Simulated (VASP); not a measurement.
# ScPd (Pm-3m) in VASP: a series of runs, part 2 of 2

VASP 6.6.1. The steps go on from the part before.

### 3 Relaxation of cell and atoms, LDA

This run uses another cell than the first one, of 16.87 Å³/atom.

INCAR reads:

```
SYSTEM = ScPd
ALGO = Normal ; EDIFF = 1E-7
EDIFFG = -0.001 ; ENCUT = 500
GGA_COMPAT = .False. ; IBRION = 2
ISIF = 3 ; ISMEAR = -1
LASPH = .True. ; LCHARG = .False.
LREAL = .False. ; LWAVE = .False.
NELM = 120 ; NELMIN = 4
NSW = 80 ; PREC = Accurate
SIGMA = 0.15
```

KPOINTS reads:

```
k-points
0
Gamma
  10 10 10
  0 0 0
```

POSCAR reads:

```
ScPd
1.0
    3.2311721874      0.0000000000      0.0000000000
    0.0000000000      3.2311721874      0.0000000000
    0.0000000000      0.0000000000      3.2311721874
Sc Pd
1 1
Direct
    0.5000000000      0.5000000000      0.5000000000
    0.0000000000      0.0000000000      0.0000000000
```

Potentials or basis: VASP PAW LDA potentials, release 64 (Sc_sv, Pd).

Run with:

```bash
$ cat potpaw_LDA.64/Sc_sv/POTCAR potpaw_LDA.64/Pd/POTCAR > POTCAR
$ mpirun -np 1 vasp_std > vasp.out
```

OUTCAR:

```text
SYSTEM = ScPd
   EDIFF = 1E-7
   EDIFFG = -0.001
   ENCUT = 500
   IBRION = 2
   ISIF = 3
   ISMEAR = -1
   LASPH = .True.
   LREAL = .False.
   NELM = 120
   NELMIN = 4
   NSW = 80
   PREC = Accurate

 ion  position               nearest neighbor table
   1  0.500  0.500  0.500-   2 2.80   2 2.80   2 2.80   2 2.80   2 2.80   2 2.80   2 2.80   2 2.80

   2  0.000  0.000  0.000-   1 2.80   1 2.80   1 2.80   1 2.80   1 2.80   1 2.80   1 2.80   1 2.80

  LATTYP: Found a simple cubic cell.
 ALAT       =     3.2311721874

  Lattice vectors:

 A1 = (   3.2311721874,   0.0000000000,   0.0000000000)
 A2 = (   0.0000000000,   3.2311721874,   0.0000000000)
 A3 = (   0.0000000000,   0.0000000000,   3.2311721874)

Analysis of symmetry for initial positions (statically):
=====================================================================
 Subroutine PRICEL returns:
 Original cell was already a primitive cell.

 Routine SETGRP: Setting up the symmetry group for a
 simple cubic supercell.

 Subroutine GETGRP returns: Found 48 space group operations
 (whereof 48 operations were pure point group operations)
 out of a pool of 48 trial point group operations.

The static configuration has the point symmetry O_h .

Analysis of symmetry for dynamics (positions and initial velocities):
=====================================================================
 Subroutine PRICEL returns:
 Original cell was already a primitive cell.

 Routine SETGRP: Setting up the symmetry group for a
 simple cubic supercell.

 Subroutine GETGRP returns: Found 48 space group operations
 (whereof 48 operations were pure point group operations)
 out of a pool of 48 trial point group operations.

The dynamic configuration has the point symmetry O_h .

 Subroutine INISYM returns: Found 48 space group operations
 (whereof 48 operations are pure point group operations),
 and found     1 'primitive' translations

[... 130 lines left out ...]
 NGX is ok and might be reduce to    24

--------------------------------------- Ionic step        1  -------------------------------------------

 number of electron      20.9999996 magnetization

 Free energy of the ion-electron system (eV)
  ---------------------------------------------------
  ext. energy  EPLUGINS =         0.00000000
  ---------------------------------------------------
  free energy    TOTEN  =       -15.08803238 eV

  energy without entropy =      -14.97035709  energy(sigma->0) =      -15.02919474

------------------------ aborting loop because EDIFF is reached ----------------------------------------

  FORCE on cell =-STRESS in cart. coord.  units (eV):
  Direction    XX          YY          ZZ          XY          YZ          ZX
  --------------------------------------------------------------------------------------
  -------------------------------------------------------------------------------------
  Total        0.1063838      0.1063838      0.1063838      0.0000000      0.0000000      0.0000000
  in kB        5.0524951      5.0524951      5.0524951      0.0000000      0.0000000      0.0000000
  external PRESSURE =       5.0524951 kB  Pullay stress =       0.0000000 kB
[... 59 lines left out ...]
--------------------------------------- Ionic step        3  -------------------------------------------

 number of electron      20.9999996 magnetization

 Free energy of the ion-electron system (eV)
  ---------------------------------------------------
  ext. energy  EPLUGINS =         0.00000000
  ---------------------------------------------------
  free energy    TOTEN  =       -15.08822513 eV

  energy without entropy =      -14.97045827  energy(sigma->0) =      -15.02934170

 E-fermi :   7.7352     XC(G=0): -12.2512

 val. band max:        7.7276679515   @ k =   0.5000   0.4000   0.1000
 cond. band min:       7.7710203528   @ k =   0.4000   0.3000   0.3000
 fundamental gap:      0.0433524013
 Fermi energy:         7.7351860576

 k-point     1 :       0.0000    0.0000    0.0000
  band No.  band energies     occupation
      1     -41.3801      2.00000
      2     -20.2461      2.00000
      3     -20.2461      2.00000
      4     -20.2461      2.00000
      5       0.7558      2.00000
      6       2.7269      2.00000
      7       2.7269      2.00000
      8       4.7021      2.00000
      9       4.7021      2.00000
     10       4.7021      2.00000
     11       8.9119      0.00078
     12       8.9119      0.00078
     13      11.1515      0.00000
     14      11.1515      0.00000
[... 377 lines left out ...]
      1     -41.3581      2.00000
      2     -20.4168      2.00000
      3     -20.2581      2.00000
      4     -20.2574      2.00000
      5       2.4211      2.00000
      6       3.3140      2.00000
      7       3.6359      2.00000
      8       4.3790      2.00000
      9       4.4675      2.00000
     10       4.7764      2.00000
     11       8.3798      0.02684
     12       8.5228      0.01043
     13       9.5388      0.00001
     14       9.5792      0.00001

 [... further k-points ...]
[... 5 lines left out ...]
  --------------------------------------------------------------------------------------
  -------------------------------------------------------------------------------------
  Total       -0.0003843     -0.0003843     -0.0003843     -0.0000000     -0.0000000      0.0000000
  in kB       -0.0181858     -0.0181858     -0.0181858     -0.0000000     -0.0000000      0.0000000
  external PRESSURE =      -0.0181858 kB  Pullay stress =       0.0000000 kB
[... 17 lines left out ...]
  FREE ENERGIE OF THE ION-ELECTRON SYSTEM (eV)
  ---------------------------------------------------
  free  energy   TOTEN  =       -15.0882251293 eV

  energy  without entropy=      -14.9704582686  energy(sigma->0) =      -15.02934170

 reached required accuracy - stopping structural energy minimisation
```

CONTCAR:

```text
ScPd
   1.00000000000000
     3.2351184577253891    0.0000000000000000    0.0000000000000000
     0.0000000000000000    3.2351184577253891    0.0000000000000000
    -0.0000000000000000    0.0000000000000000    3.2351184577253891
  Sc              Pd
     1     1
Direct
     0.5000000000000000    0.5000000000000000    0.5000000000000000
     0.0000000000000000    0.0000000000000000    0.0000000000000000

  0.00000000E+00  0.00000000E+00  0.00000000E+00
  0.00000000E+00  0.00000000E+00  0.00000000E+00
```

Wall time 36 s (1 thread of Intel Xeon (Emerald Rapids), shared host); peak memory 0.15 GiB.

What came out:

```yaml
Free_energy: -15.0882 eV
Relaxed_volume: 16.93 Å³/atom
Relaxed_cell: a = 3.235 Å, b = 3.235 Å, c = 3.235 Å, α = 90.00°, β = 90.00°, γ = 90.00°
Space_group_after_relaxing_to_0.1_Å: Pm-3m (No. 221)
Energy_gained_by_relaxing: 0.1 meV/atom
Ionic_steps: 3
Pressure_after_relaxing: 0.0 GPa
Band_gap_on_the_k_mesh: zero (an odd number of electrons rules out a gap without spin polarisation)
```

The path:
| step | energy change (eV) | largest force (eV/Å) | pressure (GPa) | volume (Å³) |
| --- | --- | --- | --- | --- |
| 1 | 0.0000 | 0.0000 | 0.51 | 33.73 |
| 2 | 0.0000 | 0.0000 | -0.51 | 34.00 |
| 3 | -0.0002 | 0.0000 | 0.00 | 33.86 |

Final structure:
```
Sc Pd
1.0
     3.23512    0.00000    0.00000
     0.00000    3.23512    0.00000
     0.00000    0.00000    3.23512
Sc Pd
1 1
Direct
  0.50000 0.50000 0.50000
  0.00000 0.00000 0.00000
```

Levels at points of the mesh, in eV from the Fermi level:
```tsv
k point	band 7	band 8	band 9	band 10	band 11	band 12	band 13	band 14
(0.00, 0.00, 0.00)	-5.01	-3.03	-3.03	-3.03	1.18	1.18	3.42	3.42
(0.50, 0.00, 0.00)	-3.32	-3.32	-3.11	-2.73	-0.71	-0.08	1.32	1.32
(0.50, 0.50, 0.00)	-3.87	-3.87	-2.09	-0.60	0.70	0.70	1.69	3.26
(0.50, 0.50, 0.50)	-4.18	-2.05	-2.05	-1.26	-1.26	-1.26	3.81	3.81
```

The gap in the log of VASP goes by the Fermi energy; the results here count the filled bands.